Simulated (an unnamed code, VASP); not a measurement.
## Two plane-wave programs on HfHCl3

```
Hf H Cl
1.0
     6.93929    0.00000    0.09307
     0.00000    7.74089    0.00000
    -1.95765    0.00000    5.76611
Hf H Cl
2 2 6
Direct
  0.98473 0.88065 0.75300
  0.98473 0.11935 0.25300
  0.07429 0.93088 0.08057
  0.07429 0.06912 0.58057
  0.30907 0.77954 0.79737
  0.81135 0.63204 0.79395
  0.77056 0.87528 0.32511
  0.30907 0.22046 0.29737
  0.81135 0.36796 0.29395
  0.77056 0.12472 0.82511
```

Alike in both runs: functional PBE; k mesh 2 × 2 × 3; occupations gaussian, width 0.15 eV; no spin polarisation.

The unnamed code relaxed the structure, and its values are those at the end. VASP's run is a single point on that final structure, the one shown.

|  | VASP | unnamed code |
| --- | --- | --- |
| version | VASP 6.6.1 | unnamed code |
| potentials or method | VASP PAW PBE potentials, release 64 (Hf_pv, H, Cl) | scalar-relativistic, plane waves, PAW |
| plane-wave cutoff (eV) | 520 | 420 |
| valence electrons in the cell | 64 | 96 |

```csv
,VASP,unnamed code,unnamed code less VASP
gap on the k mesh at the Fermi level (eV),3.77,3.76,-0.014
least direct gap on the mesh (eV),3.77,3.76,-0.014
pressure (GPa),0.0,0.4,+0.34
rms of the force components (eV/Å),0.045,0.021,-0.0237
```

VASP's potentials hold 64 valence electrons a cell and the unnamed code's 96, so a difference there can come from the potentials and not from the codes.

The k mesh is coarse, so the values compare programs but aren't converged. Spin-orbit coupling is off throughout.

Cost of the runs:

- unnamed code: 75 s of wall time on 1 thread of an Intel Xeon 6975P-C (Granite Rapids), started by `dft run input.yaml --threads 1 --pin off --max-ram 2560MiB --backend cpu --events-out ev --progress --plain --runs-dir out`.

Each run was timed once on a host shared with other jobs, which can slow it. The unnamed code's time covers its whole relaxation, of 13 steps. The unnamed code was a development build. These times show the scale of the cost.
